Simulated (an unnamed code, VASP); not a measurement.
One calculation of AlP, two programs

The input INCAR:

```
PREC = Accurate
ENCUT = 500
EDIFF = 1E-6
ISMEAR = -1
SIGMA = 0.05
LREAL = F
LASPH = T
NELM = 120
ALGO = Normal
ISIF = 2
LWAVE = F
LCHARG = F
GGA = PE
NBANDS = 11
GGA_COMPAT = F
```

KPOINTS

```
Automatic mesh
0
Gamma
  4 4 4
```

File POSCAR:

```
AlP
1.0
    0.0000000000      2.7255000000      2.7255000000
    2.7255000000      0.0000000000      2.7255000000
    2.7255000000      2.7255000000      0.0000000000
P Al
1 1
Direct
    0.7500000000      0.7500000000      0.7500000000
    0.0000000000      0.0000000000      0.0000000000
```

input.yaml

```yaml
crystal:
  lattice:
    - [0.0, 2.7255, 2.7255]
    - [2.7255, 0.0, 2.7255]
    - [2.7255, 2.7255, 0.0]
  atoms:
    - { symbol: P, position: [0.75, 0.75, 0.75] }
    - { symbol: Al, position: [0.0, 0.0, 0.0] }
kpoints:
  mp_grid: { grid: [4, 4, 4] }
scf:
  occupations: { method: fermi_dirac, width: 0.05 }
hamiltonian:
  xc: pbe
  pseudopotentials: { kind: all_electron, datasets: crystal }
output:
  forces: true
  stress: true
  eigenvalues: true
```

Alike in both runs: task single point; functional PBE; k mesh 4 × 4 × 4; occupations fermi-dirac, width 0.05 eV; no spin polarisation.

|  | VASP | unnamed code |
| --- | --- | --- |
| version | VASP 6.6.1 | unnamed code |
| potentials or method | VASP PAW PBE potentials, release 64 (P, Al), cutoff 500 eV | all-electron PAW datasets made for the crystal |

```csv
,VASP,unnamed code,unnamed code less VASP
gap on the k mesh at the Fermi level (eV),1.55,1.55,+0.002
least direct gap on the mesh (eV),3.34,3.34,-0.004
pressure (GPa),3.1,3.1,+0.04
```

The unnamed code ran all-electron here, and VASP with PAW potentials.

The k mesh is coarse, so the values compare programs but aren't converged.

Run times:

|  | VASP | unnamed code |
| --- | --- | --- |
| wall time | not given | 1.9 s |
| run on | 1 core | 1 thread |
| processor | Intel Xeon 8259CL | Arm Neoverse V1 |
| launch command | `mpirun -np 1 vasp_std > vasp.out` | `dft run input.yaml --threads 1 --pin off --max-ram 3072MiB --backend cpu --events-out ev --progress --plain --runs-dir out` |

Each time is that of a single run on a shared host, so it is rough. A run may also have computed things that aren't shown. The unnamed code was a development build. These times show the scale of the cost.
